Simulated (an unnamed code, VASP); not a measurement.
InSb: VASP beside the unnamed code

```
In Sb
1.0
     4.64532    0.00000    0.00000
    -2.32266    4.02297    0.00000
     0.00000    0.00000   19.04912
In Sb
2 2
Direct
  0.33333 0.66667 0.27689
  0.00000 0.00000 0.59578
  0.66667 0.33333 0.23623
  0.33333 0.66667 0.55512
```

Alike in both runs: task single point; functional PBE; dispersion D3(BJ); k mesh 6 × 6 × 1; occupations gaussian, width 0.05 eV; no spin polarisation.

|  | VASP | unnamed code |
| --- | --- | --- |
| version | VASP 6.6.1 | unnamed code |
| potentials or method | VASP PAW PBE potentials, release 64 (In_d, Sb), cutoff 400 eV | scalar-relativistic, plane waves, PAW |
| valence electrons in the cell | 36 | 56 |

VASP gave:

| Item | Value |
| --- | --- |
| gap on the k mesh at the Fermi level (eV) | 0.11 |
| least direct gap on the mesh (eV) | 0.11 |
| rms of the force components (eV/Å) | 0.030 |

Task: What did the unnamed code give for the same quantities?

Result: gap on the k mesh at the Fermi level (eV): 0.12; least direct gap on the mesh (eV): 0.12; rms of the force components (eV/Å): 0.028.

VASP's potentials hold 36 valence electrons a cell and the unnamed code's 56, so a difference there can come from the potentials and not from the codes.

Neither program's run includes spin-orbit coupling.

Time and hardware:

- unnamed code: 4.7 s of wall time on 1 thread of an Intel Xeon Platinum 8559C (Emerald Rapids), started by `dft run input.yaml --threads 1 --pin off --max-ram 3072MiB --backend cpu --events-out ev --progress --plain --runs-dir out`.

Each run was timed once on a host shared with other jobs, which can slow it. A time includes anything else that the run computed. The unnamed code was a development build. These times show the scale of the cost.
